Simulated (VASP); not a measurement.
Here is a VASP 6.6.1 calculation.

File INCAR:

```
SYSTEM = AlN
PREC = Accurate
ENCUT = 520
EDIFF = 1E-6
ISMEAR = 0
SIGMA = 0.05
LREAL = .FALSE.
LASPH = .TRUE.
NELM = 120
ALGO = Normal
ISIF = 2
LWAVE = .FALSE.
LCHARG = .FALSE.
LDIPOL = .TRUE.
IDIPOL = 3
DIPOL = 0.5 0.5 0.359
GGA = PE
IVDW = 12
NBANDS = 16
GGA_COMPAT = .FALSE.
NELMDL = -8
```

KPOINTS

```
Automatic mesh
0
G
  9 9 1
  0 0 0
```

File POSCAR:

```
AlN
1.0
    3.1210850423      0.0000000000      0.0000000000
   -1.5605425212      2.7029389340      0.0000000000
    0.0000000000      0.0000000000     17.5000000000
Al N
2 2
Direct
    0.3333333333      0.6666666667      0.2571428571
    0.6666666667      0.8333333334      0.4600545171
    0.6666666667      0.3333333334      0.2563862533
    0.3333333333      1.1666666666      0.4608215978
```

Potentials or basis: VASP PAW PBE potentials, release 64 (Al, N).

Run with:

```console
$ cat potpaw_PBE.64/Al/POTCAR potpaw_PBE.64/N/POTCAR > POTCAR
$ mpirun -np 1 vasp_std > vasp.out
```

(1) Estimate the dispersion energy per atom.

(2) Estimate the band gap on the k mesh.

(3) Predict the largest force.

## Answers

(1) -0.134 eV.

(2) 2.35 eV (least direct gap 3.24 eV).

(3) 0.070 eV/Å.

Caveat: the cell differs from its parent crystal (layers slid over each other, then relaxed in part).

Cost: the PBE+D3(BJ) single point behind this (4 atoms in its input) needed 83 s (wall time) on one MPI rank of Intel Xeon (Emerald Rapids). The host was shared with other jobs.
